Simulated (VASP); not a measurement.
# Ta in VASP: notebook

Runs on Ta. Level: PBE. Tasks: single point.

All numbers are computed with VASP 6.6.1; they aren't measurements. Logs are shortened: lines on timing, memory, paths and dates and some standing lists are left out, and cuts for length are marked.

### 1 The cell of the first run

The structure is hexagonal, space group P6_3/mmc (No. 194). Conventional cell: a = 3.061 Å, b = 3.061 Å, c = 5.298 Å, α = 90.00°, β = 90.00°, γ = 120.00°. Ta (site symmetry -6m2) has 12 Ta at 3.06 to 3.18 Å within 4.0 Å.

This isn't the form of Ta at room conditions, which is bcc.

### 2 Single point, PBE (strained)

Contents of INCAR:

```
SYSTEM = Ta
PREC = Accurate
ENCUT = 520
EDIFF = 1E-7
ISMEAR = 0
SIGMA = 0.1
LREAL = .False.
LASPH = .True.
NELM = 100
ALGO = Fast
ISIF = 2
LWAVE = .False.
LCHARG = .False.
GGA = PE
NBANDS = 18
```

Contents of KPOINTS:

```
Automatic mesh
0
Gamma
  15 15 8
  0 0 0
```

Contents of POSCAR:

```
Ta
1.0
    3.0612557115      0.0000000000      0.0000000000
   -1.5306278557      2.6511252136      0.0000000000
    0.0000000000      0.0000000000      5.2978589988
Ta
2
Direct
    0.6666666700      0.3333333300      0.7500000000
    0.3333333300      0.6666666700      0.2500000000
```

Potentials or basis: VASP PAW PBE potentials, release 64 (Ta_pv).

Run with:

```bash
$ cat potpaw_PBE.64/Ta_pv/POTCAR > POTCAR
$ mpirun -np 1 vasp_std > vasp.out
```

OUTCAR:

```text
SYSTEM = Ta
   PREC = Accurate
   ENCUT = 520
   EDIFF = 1E-7
   ISMEAR = 0
   LREAL = .False.
   LASPH = .True.
   NELM = 100
   ISIF = 2
   GGA = PE

 ion  position               nearest neighbor table
   1  0.667  0.333  0.750-   2 3.18   2 3.18   2 3.18   2 3.18   2 3.18   2 3.18
   2  0.333  0.667  0.250-   1 3.18   1 3.18   1 3.18   1 3.18   1 3.18   1 3.18

  LATTYP: Found a hexagonal cell.
 ALAT       =     3.0612557115
 C/A-ratio  =     1.7306162889

  Lattice vectors:

 A1 = (   3.0612557115,   0.0000000000,   0.0000000000)
 A2 = (  -1.5306278557,   2.6511252136,   0.0000000000)
 A3 = (   0.0000000000,   0.0000000000,   5.2978589988)

Analysis of symmetry for initial positions (statically):
=====================================================================
 Subroutine PRICEL returns:
 Original cell was already a primitive cell.

 Routine SETGRP: Setting up the symmetry group for a
 hexagonal supercell.

 Subroutine GETGRP returns: Found 24 space group operations
 (whereof 12 operations were pure point group operations)
 out of a pool of 24 trial point group operations.

The static configuration has the point symmetry D_3d.
 The point group associated with its full space group is D_6h.

Analysis of symmetry for dynamics (positions and initial velocities):
=====================================================================
 Subroutine PRICEL returns:
 Original cell was already a primitive cell.

 Routine SETGRP: Setting up the symmetry group for a
 hexagonal supercell.

 Subroutine GETGRP returns: Found 24 space group operations
 (whereof 12 operations were pure point group operations)
 out of a pool of 24 trial point group operations.

The dynamic configuration has the point symmetry D_3d.
 The point group associated with its full space group is D_6h.

 Subroutine INISYM returns: Found 24 space group operations
 (whereof 12 operations are pure point group operations),
 and found     1 'primitive' translations

----------------------------------------------------------------------------------------

                                     Primitive cell

  volume of cell :      42.9962

  direct lattice vectors                    reciprocal lattice vectors
     3.061255711  0.000000000  0.000000000     0.326663335  0.188599164  0.000000000
    -1.530627856  2.651125214  0.000000000     0.000000000  0.377198329  0.000000000
     0.000000000  0.000000000  5.297858999     0.000000000  0.000000000  0.188755495

  length of vectors
     3.061255711  3.061255711  5.297858999     0.377198329  0.377198329  0.188755495

  position of ions in fractional coordinates (direct lattice)
     0.666666670  0.333333330  0.750000000
     0.333333330  0.666666670  0.250000000

  ion indices of the primitive-cell ions
   primitive index   ion index
                 1           1
                 2           2

----------------------------------------------------------------------------------------

 KPOINTS: Automatic mesh

Automatic generation of k-mesh.
 Grid dimensions read from file:
 generate k-points for:   15   15    8

 Generating k-lattice:

  Cartesian coordinates                     Fractional coordinates (reciprocal lattice)
     0.021777556  0.012573278  0.000000000     0.066666667  0.000000000  0.000000000
     0.000000000  0.025146555  0.000000000     0.000000000  0.066666667  0.000000000
     0.000000000  0.000000000  0.023594437     0.000000000  0.000000000  0.125000000

  Length of vectors
     0.025146555  0.025146555  0.023594437

  Shift w.r.t. Gamma in fractional coordinates (k-lattice)
     0.000000000  0.000000000  0.000000000

 Subroutine IBZKPT returns following result:
 ===========================================

 Found    135 irreducible k-points:

 Following reciprocal coordinates:
            Coordinates               Weight
  0.000000  0.000000  0.000000      1.000000
  0.066667  0.000000  0.000000      6.000000
  0.133333  0.000000  0.000000      6.000000
  0.200000  0.000000  0.000000      6.000000
  0.266667  0.000000  0.000000      6.000000
  0.333333  0.000000  0.000000      6.000000
[... 16 lines left out ...]
  0.333333  0.200000  0.000000     12.000000
  0.400000  0.200000  0.000000      6.000000
 [... further k-points ...]
   k-points           NKPTS =    135   k-points in BZ     NKDIM =    135   number of bands    NBANDS=     18
   number of dos      NEDOS =    301   number of ions     NIONS =      2
   total plane-waves  NPLWV =  23040
   dimension x,y,z NGX =    24 NGY =   24 NGZ =   40
   dimension x,y,z NGXF=    48 NGYF=   48 NGZF=   80
   ions per type =               2
   NGX,Y,Z   is equivalent  to a cutoff of  13.03, 13.03, 12.55 a.u.
   NGXF,Y,Z  is equivalent  to a cutoff of  26.07, 26.07, 25.10 a.u.
 SYSTEM =  Ta
   PREC   = accura    normal or accurate (medium, high low for compatibility)
   ISTART =      0    job   : 0-new  1-cont  2-samecut
   ICHARG =      2    charge: 1-file 2-atom 10-const
   ISPIN  =      1    spin polarized calculation?
   LNONCOLLINEAR =      F non collinear calculations
   LSORBIT =      F    spin-orbit coupling
   LASPH  =      T    aspherical Exc in radial PAW
   ENCUT  =  520.0 eV  38.22 Ry    6.18 a.u.   5.69  5.69  9.85*2*pi/ulx,y,z
   NELM   =    100;   NELMIN=  2; NELMDL= -5     # of ELM steps
   EDIFF  = 0.1E-06   stopping-criterion for ELM
   LREAL  =      F    real-space projection
   EDIFFG = 0.1E-05   stopping-criterion for IOM
   NSW    =      0    number of steps for IOM
   IBRION =     -1    ionic relax: 0-MD 1-quasi-New 2-CG
   NFREE  =      0    steps in history (QN), initial steepest desc. (CG)
   ISIF   =      2    stress and relaxation
   ISYM   =      2    0-nonsym 1-usesym 2-fastsym
   POTIM  = 0.5000    time-step for ionic-motion
   TEBEG  =    0.0;   TEEND  =   0.0 temperature during run
   PSTRESS=    0.0 pullay stress
   NELECT =      22.0000    total number of electrons
   NUPDOWN=      -1.0000    fix difference up-down
   EMIN   =  10.00;   EMAX   =-10.00  energy-range for DOS
   EFERMI =   0.00;   METHOD = LEGACY
   ISMEAR =     0;   SIGMA  =   0.10  broadening in eV -4-tet -1-fermi 0-gaus
   EFERMI_NEDOS =   21; number of points for ismear=-14 and -15
   IALGO  =     68    algorithm
   IMIX   =      4    mixing-type and parameters
     AMIX     =   0.40;   BMIX     =  1.00
     AMIX_MAG =   1.60;   BMIX_MAG =  1.00
  volume/ion in A,a.u.               =      21.50       145.08
  Fermi-wavevector in a.u.,A,eV,Ry     =   1.309400  2.474407 23.327572  1.714528
  Thomas-Fermi vector in A             =   2.440001
   LORBIT       =      0    0 simple, 1 ext, 2 COOP (PROOUT), +10 PAW based schemes
   GGA     = PE    functional components
   LHFCALC =     F    Hartree Fock is set to
   AEXX    =    0.0000 exact exchange contribution
   IVDW    =     0    specifies the selected vdW correction
   LEPSILON=     F    determine dielectric tensor
   LRPA    =     F    only Hartree local field effects (RPA)
 non-spin polarized calculation
 RMM-DIIS sequential band-by-band and
 Gauss-broadening in eV      SIGMA  =   0.10
  energy-cutoff  :      520.00
  volume of cell :       43.00
 maximum number of plane-waves:      1184
 NGX is ok and might be reduce to    24

 number of electron      21.9999999 magnetization

 Free energy of the ion-electron system (eV)
  ---------------------------------------------------
  ext. energy  EPLUGINS =         0.00000000
  ---------------------------------------------------
  free energy    TOTEN  =       -22.67518357 eV

  energy without entropy =      -22.66035753  energy(sigma->0) =      -22.66777055

 E-fermi :   4.5355     XC(G=0): -11.7309

 val. band max:        4.5331280134   @ k =   0.3333   0.0667   0.2500
 cond. band min:       4.5424863912   @ k =   0.2000   0.0000   0.1250
 fundamental gap:      0.0093583778
 Fermi energy:         4.5354503264

 k-point     1 :       0.0000    0.0000    0.0000
  band No.  band energies     occupation
      1     -30.1693      2.00000
      2     -29.6258      2.00000
      3     -29.6062      2.00000
      4     -29.6062      2.00000
      5     -29.5439      2.00000
      6     -29.5439      2.00000
[... 10 lines left out ...]
     17       8.8511      0.00000
     18       8.8511      0.00000

 k-point     2 :       0.0667    0.0000    0.0000
  band No.  band energies     occupation
      1     -30.1606      2.00000
      2     -29.6322      2.00000
      3     -29.6276      2.00000
      4     -29.6137      2.00000
      5     -29.5707      2.00000
      6     -29.5488      2.00000
[... 10 lines left out ...]
     17       8.9112      0.00000
     18       9.1706      0.00000

 k-point     3 :       0.1333    0.0000    0.0000
  band No.  band energies     occupation
      1     -30.1352      2.00000
      2     -29.7056      2.00000
      3     -29.6453      2.00000
      4     -29.6344      2.00000
      5     -29.6335      2.00000
      6     -29.5626      2.00000
[... 10 lines left out ...]
     17       9.0396      0.00000
     18       9.9162      0.00000

 k-point     4 :       0.2000    0.0000    0.0000
  band No.  band energies     occupation
      1     -30.0957      2.00000
      2     -29.8133      2.00000
      3     -29.7527      2.00000
      4     -29.6643      2.00000
      5     -29.6440      2.00000
      6     -29.5834      2.00000
[... 10 lines left out ...]
     17       9.1594      0.00000
     18      10.8405      0.00000

 k-point     5 :       0.2667    0.0000    0.0000
  band No.  band energies     occupation
      1     -30.0464      2.00000
      2     -29.9361      2.00000
      3     -29.8725      2.00000
      4     -29.6979      2.00000
      5     -29.6600      2.00000
      6     -29.6078      2.00000
[... 10 lines left out ...]
     17       9.2371      0.00000
     18      11.3733      0.00000

 k-point     6 :       0.3333    0.0000    0.0000
  band No.  band energies     occupation
      1     -30.0524      2.00000
      2     -29.9929      2.00000
      3     -29.9840      2.00000
      4     -29.7294      2.00000
      5     -29.6816      2.00000
      6     -29.6314      2.00000
[... 10 lines left out ...]
     17       9.2740      0.00000
     18      11.1741      0.00000

 k-point     7 :       0.4000    0.0000    0.0000
  band No.  band energies     occupation
      1     -30.1424      2.00000
      2     -30.0692      2.00000
      3     -29.9429      2.00000
      4     -29.7537      2.00000
      5     -29.7064      2.00000
      6     -29.6499      2.00000
[... 10 lines left out ...]
     17       9.2851      0.00000
     18      11.2758      0.00000

 k-point     8 :       0.4667    0.0000    0.0000
  band No.  band energies     occupation
      1     -30.1913      2.00000
      2     -30.1153      2.00000
      3     -29.9093      2.00000
      4     -29.7668      2.00000
      5     -29.7263      2.00000
      6     -29.6601      2.00000
[... 10 lines left out ...]
     17       9.8882      0.00000
     18      11.0817      0.00000
[... 229 lines left out ...]
     17      10.1363      0.00000
     18      12.0076      0.00000

 k-point    20 :       0.4000    0.1333    0.0000
  band No.  band energies     occupation
      1     -30.1613      2.00000
      2     -30.0872      2.00000
      3     -29.8914      2.00000
      4     -29.8244      2.00000
      5     -29.7376      2.00000
      6     -29.7243      2.00000
[... 10 lines left out ...]
     17      10.8232      0.00000
     18      11.7094      0.00000

 k-point    21 :       0.2000    0.2000    0.0000
  band No.  band energies     occupation
      1     -30.0025      2.00000
      2     -29.9941      2.00000
      3     -29.9790      2.00000
      4     -29.7689      2.00000
      5     -29.7048      2.00000
      6     -29.6876      2.00000
[... 10 lines left out ...]
     17       9.1693      0.00000
     18      11.4763      0.00000

 k-point    22 :       0.2667    0.2000    0.0000
  band No.  band energies     occupation
      1     -30.0702      2.00000
      2     -30.0330      2.00000
      3     -29.9296      2.00000
      4     -29.8240      2.00000
      5     -29.7521      2.00000
      6     -29.7134      2.00000
[... 10 lines left out ...]
     17      10.1736      0.00000
     18      12.0637      0.00000

 k-point    23 :       0.3333    0.2000    0.0000
  band No.  band energies     occupation
      1     -30.1151      2.00000
      2     -30.0517      2.00000
      3     -29.8858      2.00000
      4     -29.8699      2.00000
      5     -29.7836      2.00000
      6     -29.7411      2.00000
[... 10 lines left out ...]
     17      10.8855      0.00000
     18      11.6110      0.00000

 k-point    24 :       0.4000    0.2000    0.0000
  band No.  band energies     occupation
      1     -30.1307      2.00000
      2     -30.0565      2.00000
      3     -29.8882      2.00000
      4     -29.8650      2.00000
      5     -29.7947      2.00000
      6     -29.7563      2.00000
[... 10 lines left out ...]
     17      10.9071      0.00000
     18      11.1937      0.00000

 [... further k-points ...]
[... 5 lines left out ...]
  --------------------------------------------------------------------------------------
  -------------------------------------------------------------------------------------
  Total       -5.8659794     -5.8659794     -4.5320765     -0.0000000      0.0000000      0.0000000
  in kB     -218.5852613   -218.5852613   -168.8797488     -0.0000000      0.0000000      0.0000000
  external PRESSURE =    -202.0167572 kB  Pullay stress =       0.0000000 kB

 VOLUME and BASIS-vectors are now :
 -----------------------------------------------------------------------------
  energy-cutoff  :      520.00
  volume of cell :       43.00
      direct lattice vectors                 reciprocal lattice vectors
     3.061255711  0.000000000  0.000000000     0.326663335  0.188599164  0.000000000
    -1.530627856  2.651125214  0.000000000     0.000000000  0.377198329  0.000000000
     0.000000000  0.000000000  5.297858999     0.000000000  0.000000000  0.188755495

 POSITION                                       TOTAL-FORCE (eV/Angst)
 -----------------------------------------------------------------------------------
      1.53063      0.88371      3.97339        -0.000000     -0.000000      0.000000
     -0.00000      1.76742      1.32446         0.000000      0.000000      0.000000
 -----------------------------------------------------------------------------------
    total drift:                               -0.000002      0.000001     -0.000000

  FREE ENERGIE OF THE ION-ELECTRON SYSTEM (eV)
  ---------------------------------------------------
  free  energy   TOTEN  =       -22.6751835662 eV

  energy  without entropy=      -22.6603575297  energy(sigma->0) =      -22.66777055
```

It took 54 s on 1 thread of AMD EPYC 9R45 (Zen 5), shared host; peak memory 0.19 GiB.

Results:

| Item | Value |
| --- | --- |
| Free energy | -22.6752 eV |
| Pressure | -20.2 GPa |
| Band gap on the k mesh | zero (bands 11 and 12 overlap by 1.67 eV) |

Stress tensor (GPa, compression positive):
```
-21.86   0.00   0.00
  0.00 -21.86   0.00
  0.00   0.00 -16.89
```

Levels at points of the mesh, in eV from the Fermi level:
| k point | band 9 | band 10 | band 11 | band 12 | band 13 | band 14 |
| --- | --- | --- | --- | --- | --- | --- |
| (0.00, 0.00, 0.00) | -0.18 | -0.15 | 0.55 | 0.55 | 1.06 | 1.06 |
| (0.00, 0.00, 0.50) | -0.85 | -0.85 | 0.56 | 0.56 | 0.56 | 0.56 |

Caveat: the cell differs from its parent crystal (strained); the cell stands under tension; spin-orbit coupling is left out, which moves the levels of the heavy elements.

### 3 Single point, PBE (strained)

Contents of INCAR:

```
SYSTEM = Ta
PREC     = Accurate       ! precision mode
ENCUT    = 520            ! plane-wave cutoff, eV
EDIFF    = 1E-6           ! SCF threshold, eV
ISMEAR   = 0              ! smearing method
SIGMA    = 0.1            ! smearing width, eV
LREAL    = .False.        ! projectors in reciprocal space
LASPH    = .True.         ! aspherical terms in the spheres
NELM     = 60             ! most SCF steps
ALGO     = Normal         ! electronic algorithm
ISIF     = 2              ! what is computed and relaxed
LWAVE    = .False.        ! write WAVECAR
LCHARG   = .True.         ! write CHGCAR
GGA      = PE             ! functional
LELF     = .True.         ! ELF
LVHAR    = .True.       
NBANDS   = 18             ! bands
```

Contents of KPOINTS:

```
Automatic mesh
0
Gamma
  18 18 8
  0 0 0
```

Contents of POSCAR:

```
Ta
1.0
    3.0207955211      0.0000000000      0.0000000000
   -1.5103977605      2.6160856609      0.0000000000
    0.0000000000      0.0000000000      4.9158130365
Ta
2
Direct
    0.6666666700      0.3333333300      0.7500000000
    0.3333333300      0.6666666700      0.2500000000
```

Potentials or basis: VASP PAW PBE potentials, release 64 (Ta_pv).

Run with:

```bash
$ cat potpaw_PBE.64/Ta_pv/POTCAR > POTCAR
$ mpirun -np 1 vasp_std > vasp.out
```

It took 37 s on 1 thread of AMD EPYC 9R45 (Zen 5), shared host; peak memory 0.21 GiB.

Results (log left out):

| Quantity | Value |
| --- | --- |
| Free energy | -22.9525 eV |
| Pressure | -6.5 GPa |
| Band gap on the k mesh | zero (bands 11 and 12 overlap by 1.93 eV) |

Stress tensor (GPa, compression positive):
```
-10.26   0.00   0.00
  0.00 -10.26   0.00
  0.00   0.00   0.93
```

Levels at points of the mesh, in eV from the Fermi level:
| k point | band 9 | band 10 | band 11 | band 12 | band 13 | band 14 |
| --- | --- | --- | --- | --- | --- | --- |
| (0.00, 0.00, 0.00) | 0.33 | 0.36 | 0.36 | 0.48 | 1.11 | 1.11 |
| (0.50, 0.00, 0.00) | -3.12 | -0.97 | 0.12 | 0.13 | 0.88 | 5.36 |
| (0.00, 0.00, 0.50) | -0.70 | -0.70 | 0.29 | 0.29 | 0.29 | 0.29 |
| (0.50, 0.00, 0.50) | -1.96 | -1.96 | 1.16 | 1.16 | 2.07 | 2.07 |

Caveat: the cell differs from its parent crystal (strained); the stress differs along the axes, from -10 to 1 GPa; spin-orbit coupling is left out, which moves the levels of the heavy elements.

### 4 Single point, PBE (one atom moved)

Contents of INCAR:

```
SYSTEM = Ta
PREC = Accurate
ENCUT = 520
EDIFF = 1E-7
ISMEAR = 0
SIGMA = 0.1
LREAL = .False.
LASPH = .True.
NELM = 80
ALGO = Fast
ISIF = 2
LWAVE = .False.
LCHARG = .True.
GGA = PE
LELF = .True.
LVHAR = .True.
NBANDS = 18
```

Contents of KPOINTS:

```
Automatic mesh
0
Gamma
  15 15 8
  0 0 0
```

Contents of POSCAR:

```
Ta
1.0
    2.9003720726      0.0000000000      0.0000000000
   -1.4501860363      2.5117958953      0.0000000000
    0.0000000000      0.0000000000      5.1662740000
Ta
2
Direct
    0.6666666700      0.3333333300      0.7674206788
    0.3333333300      0.6666666700      0.2500000000
```

Run with:

```bash
$ cat potpaw_PBE.64/Ta_pv/POTCAR > POTCAR
$ mpirun -np 1 vasp_std > vasp.out
```

Run time: 63 s. Hardware: 1 thread of AMD EPYC 9R45 (Zen 5), shared host; peak memory 0.2 GiB.

The run converged. Its results:

```yaml
Free_energy: -23.0299 eV
Pressure: -0.2 GPa
Largest_force: 1.010 eV/Å
Band_gap_on_the_k_mesh: zero (bands 11 and 12 overlap by 2.09 eV)
```

Forces in eV/Å, atoms in the order of the input:
```
Ta   0.000  0.000 -1.010
Ta   0.000  0.000  1.010
```

Stress tensor (GPa, compression positive):
```
-0.05  0.00  0.00
 0.00 -0.05  0.00
 0.00  0.00 -0.40
```

Levels at points of the mesh, in eV from the Fermi level:
| k point | band 8 | band 9 | band 10 | band 11 | band 12 | band 13 | band 14 | band 15 |
| --- | --- | --- | --- | --- | --- | --- | --- | --- |
| (0.00, 0.00, 0.00) | -4.90 | -0.62 | -0.02 | 0.59 | 0.59 | 1.15 | 1.15 | 2.98 |
| (0.00, 0.00, 0.50) | -6.23 | -1.45 | -0.86 | 0.61 | 0.61 | 0.68 | 0.68 | 4.24 |

Caveat: the cell differs from its parent crystal (one atom moved); spin-orbit coupling is left out, which moves the levels of the heavy elements; forces of over 1 eV/Å act on the atoms, so gaps and moduli don't describe the material at rest.

### 5 Overview

| cell | k mesh | gap on the mesh (eV) | pressure (GPa) |
| --- | --- | --- | --- |
| a = 3.061, b = 3.061, c = 5.298 Å, angles 90.0, 90.0, 120.0°, 2 atoms, strained | 15 × 15 × 8 | none | -20.2 |
| a = 3.021, b = 3.021, c = 4.916 Å, angles 90.0, 90.0, 120.0°, 2 atoms, strained | 18 × 18 × 8 | none | -6.5 |
| a = 2.900, b = 2.900, c = 5.166 Å, angles 90.0, 90.0, 120.0°, 2 atoms, one atom moved | 15 × 15 × 8 | none | -0.2 |

Alike in all rows: task single point; level PBE; potentials or basis VASP PAW PBE potentials, release 64 (Ta_pv); no spin polarisation; cutoff (eV) 520; smearing gaussian 0.1 eV.

Caveats: spin-orbit coupling is left out, which moves the levels of the heavy elements; the cell stands under tension (at least some runs); the stress differs along the axes, from -10 to 1 GPa (at least some runs); forces of over 1 eV/Å act on the atoms, so gaps and moduli don't describe the material at rest (at least some runs).

Absolute energies hang on the potentials; compare differences alone.
